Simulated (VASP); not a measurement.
# In2Sb (P6_3/mmc) in VASP: single point with PBEsol

Aim: the single point of In2Sb with PBEsol.

All numbers are computed with VASP 6.6.1; they aren't measurements. Logs are shortened: lines on timing, memory, paths and dates and some standing lists are left out, and cuts for length are marked.

## (1) The cell of the first run

The structure is hexagonal, space group P6_3/mmc (No. 194). The conventional cell has a = 5.380 Å, b = 5.380 Å, c = 6.723 Å, α = 90.00°, β = 90.00°, γ = 120.00°. Within 4.1 Å of In (site symmetry -6m2) lie 5 Sb at 3.11 to 3.36 Å and 6 In at 3.53 Å. Within 4.4 Å of In (site symmetry -3m) lie 8 In at 3.36 to 3.53 Å and 6 Sb at 3.53 Å. Sb (site symmetry -6m2) has 11 In at 3.11 to 3.53 Å within 4.1 Å.

## (2) Single point, PBEsol

INCAR reads:

```
SYSTEM = In2Sb
PREC     = Accurate       ! precision mode
ENCUT    = 500            ! plane-wave cutoff, eV
EDIFF    = 1E-6           ! SCF threshold, eV
ISMEAR   = 0              ! smearing method
SIGMA    = 0.1            ! smearing width, eV
LREAL    = .False.        ! projectors in reciprocal space
LASPH    = .True.         ! aspherical terms in the spheres
NELM     = 120            ! most SCF steps
ALGO     = Normal         ! electronic algorithm
ISIF     = 2              ! what is computed and relaxed
LWAVE    = .False.        ! write WAVECAR
LCHARG   = .True.         ! write CHGCAR
GGA      = PS             ! functional
LELF     = .True.         ! ELF
LVHAR    = .True.       
NBANDS   = 40             ! bands
GGA_COMPAT= .False.
```

KPOINTS reads:

```
regular mesh
0
Gamma
  12 12 6
  0 0 0
```

POSCAR reads:

```
In2Sb
1.0
    5.3799042018      0.0000000000      0.0000000000
   -2.6899521009      4.6591337087      0.0000000000
    0.0000000000      0.0000000000      6.7225520000
In Sb
4 2
Direct
    0.6666666700      0.3333333300      0.2500000000
    0.3333333300      0.6666666700      0.7500000000
    0.0000000000      0.0000000000      0.5000000000
    0.0000000000      0.0000000000      0.0000000000
    0.6666666700      0.3333333300      0.7500000000
    0.3333333300      0.6666666700      0.2500000000
```

Potentials or basis: VASP PAW PBE potentials, release 64 (In_d, Sb).

The run is started by

```sh
cat potpaw_PBE.64/In_d/POTCAR potpaw_PBE.64/Sb/POTCAR > POTCAR
mpirun -np 1 vasp_std > vasp.out
```

OUTCAR:

```text
SYSTEM = In2Sb
   PREC = Accurate
   ENCUT = 500
   EDIFF = 1E-6
   ISMEAR = 0
   LREAL = .False.
   LASPH = .True.
   NELM = 120
   ISIF = 2
   GGA = PS

 ion  position               nearest neighbor table
   1  0.667  0.333  0.250-   6 3.11   6 3.11   6 3.11   5 3.36   5 3.36   3 3.53   4 3.53   3 3.53
                             4 3.53   3 3.53   4 3.53
   2  0.333  0.667  0.750-   5 3.11   5 3.11   5 3.11   6 3.36   6 3.36   3 3.53   4 3.53   4 3.53
                             3 3.53   4 3.53   3 3.53
   3  0.000  0.000  0.500-   4 3.36   4 3.36   1 3.53   5 3.53   6 3.53   2 3.53   1 3.53   5 3.53
                             2 3.53   6 3.53   1 3.53   5 3.53   2 3.53   6 3.53
   4  0.000  0.000  0.000-   3 3.36   3 3.36   1 3.53   5 3.53   6 3.53   2 3.53   1 3.53   5 3.53
                             2 3.53   6 3.53   1 3.53   5 3.53   2 3.53   6 3.53
   5  0.667  0.333  0.750-   2 3.11   2 3.11   2 3.11   1 3.36   1 3.36   3 3.53   4 3.53   3 3.53
                             4 3.53   3 3.53   4 3.53
   6  0.333  0.667  0.250-   1 3.11   1 3.11   1 3.11   2 3.36   2 3.36   3 3.53   4 3.53   4 3.53
                             3 3.53   4 3.53   3 3.53

  LATTYP: Found a hexagonal cell.
 ALAT       =     5.3799042018
 C/A-ratio  =     1.2495672317

  Lattice vectors:

 A1 = (   5.3799042018,   0.0000000000,   0.0000000000)
 A2 = (  -2.6899521009,   4.6591337087,   0.0000000000)
 A3 = (   0.0000000000,   0.0000000000,   6.7225520000)

Analysis of symmetry for initial positions (statically):
=====================================================================
 Subroutine PRICEL returns:
 Original cell was already a primitive cell.

 Routine SETGRP: Setting up the symmetry group for a
 hexagonal supercell.

 Subroutine GETGRP returns: Found 24 space group operations
 (whereof 12 operations were pure point group operations)
 out of a pool of 24 trial point group operations.

The static configuration has the point symmetry D_3d.
 The point group associated with its full space group is D_6h.

Analysis of symmetry for dynamics (positions and initial velocities):
=====================================================================
 Subroutine PRICEL returns:
 Original cell was already a primitive cell.

 Routine SETGRP: Setting up the symmetry group for a
 hexagonal supercell.

 Subroutine GETGRP returns: Found 24 space group operations
 (whereof 12 operations were pure point group operations)
 out of a pool of 24 trial point group operations.

The dynamic configuration has the point symmetry D_3d.
 The point group associated with its full space group is D_6h.

 Subroutine INISYM returns: Found 24 space group operations
 (whereof 12 operations are pure point group operations),
 and found     1 'primitive' translations

----------------------------------------------------------------------------------------

                                     Primitive cell

  volume of cell :     168.5054

  direct lattice vectors                    reciprocal lattice vectors
     5.379904202  0.000000000  0.000000000     0.185876916  0.107316087  0.000000000
    -2.689952101  4.659133709  0.000000000     0.000000000  0.214632175  0.000000000
     0.000000000  0.000000000  6.722552000     0.000000000  0.000000000  0.148753033

  length of vectors
     5.379904202  5.379904202  6.722552000     0.214632175  0.214632175  0.148753033

  position of ions in fractional coordinates (direct lattice)
     0.666666670  0.333333330  0.250000000
     0.333333330  0.666666670  0.750000000
     0.000000000  0.000000000  0.500000000
     0.000000000  0.000000000  0.000000000
     0.666666670  0.333333330  0.750000000
     0.333333330  0.666666670  0.250000000

  ion indices of the primitive-cell ions
   primitive index   ion index
                 1           1
                 2           2
                 3           3
                 4           4
                 5           5
                 6           6

----------------------------------------------------------------------------------------

 KPOINTS: regular mesh

Automatic generation of k-mesh.
 Grid dimensions read from file:
 generate k-points for:   12   12    6

 Generating k-lattice:

  Cartesian coordinates                     Fractional coordinates (reciprocal lattice)
     0.015489743  0.008943007  0.000000000     0.083333333  0.000000000  0.000000000
     0.000000000  0.017886015  0.000000000     0.000000000  0.083333333  0.000000000
     0.000000000  0.000000000  0.024792172     0.000000000  0.000000000  0.166666667

  Length of vectors
     0.017886015  0.017886015  0.024792172

  Shift w.r.t. Gamma in fractional coordinates (k-lattice)
     0.000000000  0.000000000  0.000000000

 Subroutine IBZKPT returns following result:
 ===========================================

 Found     76 irreducible k-points:

 Following reciprocal coordinates:
            Coordinates               Weight
  0.000000  0.000000  0.000000      1.000000
  0.083333  0.000000  0.000000      6.000000
  0.166667  0.000000  0.000000      6.000000
  0.250000  0.000000  0.000000      6.000000
  0.333333  0.000000  0.000000      6.000000
  0.416667  0.000000  0.000000      6.000000
[... 16 lines left out ...]
  0.250000  0.000000  0.166667     12.000000
  0.333333  0.000000  0.166667     12.000000
 [... further k-points ...]
   k-points           NKPTS =     76   k-points in BZ     NKDIM =     76   number of bands    NBANDS=     40
   number of dos      NEDOS =    301   number of ions     NIONS =      6
   total plane-waves  NPLWV =  80000
   dimension x,y,z NGX =    40 NGY =   40 NGZ =   50
   dimension x,y,z NGXF=    80 NGYF=   80 NGZF=  100
   ions per type =               4   2
   NGX,Y,Z   is equivalent  to a cutoff of  12.36, 12.36, 12.36 a.u.
   NGXF,Y,Z  is equivalent  to a cutoff of  24.72, 24.72, 24.73 a.u.
 SYSTEM =  In2Sb
   PREC   = accura    normal or accurate (medium, high low for compatibility)
   ISTART =      0    job   : 0-new  1-cont  2-samecut
   ICHARG =      2    charge: 1-file 2-atom 10-const
   ISPIN  =      1    spin polarized calculation?
   LNONCOLLINEAR =      F non collinear calculations
   LSORBIT =      F    spin-orbit coupling
   LASPH  =      T    aspherical Exc in radial PAW
   ENCUT  =  500.0 eV  36.75 Ry    6.06 a.u.   9.81  9.81 12.26*2*pi/ulx,y,z
   NELM   =    120;   NELMIN=  2; NELMDL= -5     # of ELM steps
   EDIFF  = 0.1E-05   stopping-criterion for ELM
   LREAL  =      F    real-space projection
   EDIFFG = 0.1E-04   stopping-criterion for IOM
   NSW    =      0    number of steps for IOM
   IBRION =     -1    ionic relax: 0-MD 1-quasi-New 2-CG
   NFREE  =      0    steps in history (QN), initial steepest desc. (CG)
   ISIF   =      2    stress and relaxation
   ISYM   =      2    0-nonsym 1-usesym 2-fastsym
   POTIM  = 0.5000    time-step for ionic-motion
   TEBEG  =    0.0;   TEEND  =   0.0 temperature during run
   PSTRESS=    0.0 pullay stress
   NELECT =      62.0000    total number of electrons
   NUPDOWN=      -1.0000    fix difference up-down
   EMIN   =  10.00;   EMAX   =-10.00  energy-range for DOS
   EFERMI =   0.00;   METHOD = LEGACY
   ISMEAR =     0;   SIGMA  =   0.10  broadening in eV -4-tet -1-fermi 0-gaus
   EFERMI_NEDOS =   21; number of points for ismear=-14 and -15
   IALGO  =     38    algorithm
   IMIX   =      4    mixing-type and parameters
     AMIX     =   0.40;   BMIX     =  1.00
     AMIX_MAG =   1.60;   BMIX_MAG =  1.00
  volume/ion in A,a.u.               =      28.08       189.52
  Fermi-wavevector in a.u.,A,eV,Ry     =   1.173097  2.216833 18.723762  1.376158
  Thomas-Fermi vector in A             =   2.309516
   LORBIT       =      0    0 simple, 1 ext, 2 COOP (PROOUT), +10 PAW based schemes
   GGA     = PS    functional components
   LHFCALC =     F    Hartree Fock is set to
   AEXX    =    0.0000 exact exchange contribution
   IVDW    =     0    specifies the selected vdW correction
   LEPSILON=     F    determine dielectric tensor
   LRPA    =     F    only Hartree local field effects (RPA)
 non-spin polarized calculation
 Gauss-broadening in eV      SIGMA  =   0.10
  energy-cutoff  :      500.00
  volume of cell :      168.51
 maximum number of plane-waves:      4298
 NGX is ok and might be reduce to    40

 number of electron      62.0000005 magnetization

 Free energy of the ion-electron system (eV)
  ---------------------------------------------------
  ext. energy  EPLUGINS =         0.00000000
  ---------------------------------------------------
  free energy    TOTEN  =       -20.98416609 eV

  energy without entropy =      -20.96489903  energy(sigma->0) =      -20.97453256

 E-fermi :   6.9883     XC(G=0): -10.0778

 val. band max:        6.9749449221   @ k =   0.1667   0.1667   0.1667
 cond. band min:       6.9904201714   @ k =   0.0833   0.0000   0.5000
 fundamental gap:      0.0154752493
 Fermi energy:         6.9883278191

 k-point     1 :       0.0000    0.0000    0.0000
  band No.  band energies     occupation
      1      -7.6406      2.00000
      2      -7.6406      2.00000
      3      -7.6406      2.00000
      4      -7.5971      2.00000
      5      -7.5971      2.00000
      6      -7.5503      2.00000
[... 32 lines left out ...]
     39       9.3608      0.00000
     40      10.4634      0.00000

 k-point     2 :       0.0833    0.0000    0.0000
  band No.  band energies     occupation
      1      -7.6416      2.00000
      2      -7.6398      2.00000
      3      -7.6381      2.00000
      4      -7.5949      2.00000
      5      -7.5928      2.00000
      6      -7.5464      2.00000
[... 32 lines left out ...]
     39       9.8050      0.00000
     40      10.4606      0.00000

 k-point     3 :       0.1667    0.0000    0.0000
  band No.  band energies     occupation
      1      -7.6428      2.00000
      2      -7.6374      2.00000
      3      -7.6315      2.00000
      4      -7.5887      2.00000
      5      -7.5801      2.00000
      6      -7.5501      2.00000
[... 32 lines left out ...]
     39      10.6133      0.00000
     40      10.7155      0.00000

 k-point     4 :       0.2500    0.0000    0.0000
  band No.  band energies     occupation
      1      -7.6422      2.00000
      2      -7.6326      2.00000
      3      -7.6230      2.00000
      4      -7.5794      2.00000
      5      -7.5637      2.00000
      6      -7.5600      2.00000
[... 32 lines left out ...]
     39      11.0361      0.00000
     40      11.6878      0.00000
[... 772 lines left out ...]
     39      10.3342      0.00000
     40      11.2356      0.00000

 k-point    23 :       0.2500    0.0000    0.1667
  band No.  band energies     occupation
      1      -7.6334      2.00000
      2      -7.6184      2.00000
      3      -7.6160      2.00000
      4      -7.5779      2.00000
      5      -7.5672      2.00000
      6      -7.5569      2.00000
[... 32 lines left out ...]
     39      10.5940      0.00000
     40      11.8581      0.00000

 k-point    24 :       0.3333    0.0000    0.1667
  band No.  band energies     occupation
      1      -7.6309      2.00000
      2      -7.6123      2.00000
      3      -7.6088      2.00000
      4      -7.5737      2.00000
      5      -7.5712      2.00000
      6      -7.5384      2.00000
[... 32 lines left out ...]
     39      11.3848      0.00000
     40      11.6021      0.00000

 [... further k-points ...]

------------------------ aborting loop because EDIFF is reached ----------------------------------------

  FORCE on cell =-STRESS in cart. coord.  units (eV):
  Direction    XX          YY          ZZ          XY          YZ          ZX
  --------------------------------------------------------------------------------------
  -------------------------------------------------------------------------------------
  Total       -2.2013086     -2.2013086     -3.7227121      0.0000000     -0.0000000     -0.0000000
  in kB      -20.9304049    -20.9304049    -35.3961600      0.0000000     -0.0000000     -0.0000000
  external PRESSURE =     -25.7523233 kB  Pullay stress =       0.0000000 kB

 VOLUME and BASIS-vectors are now :
 -----------------------------------------------------------------------------
  energy-cutoff  :      500.00
  volume of cell :      168.51
      direct lattice vectors                 reciprocal lattice vectors
     5.379904202  0.000000000  0.000000000     0.185876916  0.107316087  0.000000000
    -2.689952101  4.659133709  0.000000000     0.000000000  0.214632175  0.000000000
     0.000000000  0.000000000  6.722552000     0.000000000  0.000000000  0.148753033

 POSITION                                       TOTAL-FORCE (eV/Angst)
 -----------------------------------------------------------------------------------
      2.68995      1.55304      1.68064        -0.000000      0.000000      0.000000
     -0.00000      3.10609      5.04191        -0.000000     -0.000000      0.000000
      0.00000      0.00000      3.36128         0.000000      0.000000      0.000000
      0.00000      0.00000      0.00000         0.000000      0.000000      0.000000
      2.68995      1.55304      5.04191        -0.000000      0.000000      0.000000
     -0.00000      3.10609      1.68064         0.000000     -0.000000      0.000000
 -----------------------------------------------------------------------------------
    total drift:                               -0.000004      0.000002     -0.000000

  FREE ENERGIE OF THE ION-ELECTRON SYSTEM (eV)
  ---------------------------------------------------
  free  energy   TOTEN  =       -20.9841660857 eV

  energy  without entropy=      -20.9648990315  energy(sigma->0) =      -20.97453256
```

Wall time 11 min (1 thread of Oxide Virtual Turin-like, shared host); peak memory 0.47 GiB.

What came out:

```yaml
Free_energy: -20.9842 eV
Pressure: -2.6 GPa
Band_gap_on_the_k_mesh: zero (bands 31 and 32 overlap by 2.07 eV)
```

Stress tensor (GPa, compression positive):
```
-2.09  0.00  0.00
 0.00 -2.09  0.00
 0.00  0.00 -3.54
```

Levels at points of the mesh, in eV from the Fermi level:
```csv
k point,band 27,band 28,band 29,band 30,band 31,band 32,band 33,band 34,band 35,band 36
"(0.00, 0.00, 0.00)",-2.40,-1.78,-1.78,-1.55,-0.51,-0.32,-0.32,0.09,0.59,2.13
"(0.50, 0.00, 0.00)",-3.87,-3.58,-1.66,-1.62,-1.16,1.31,1.61,2.32,3.41,3.60
"(0.00, 0.00, 0.50)",-1.88,-1.88,-1.88,-1.88,-1.05,-1.05,-0.24,-0.24,-0.24,-0.24
"(0.50, 0.00, 0.50)",-3.11,-3.11,-0.65,-0.65,0.47,0.47,2.39,2.39,2.96,2.96
```

Caveat: the PAW data sets were made with another functional, which shifts forces and pressure a little; spin-orbit coupling is left out, which moves the levels of the heavy elements.
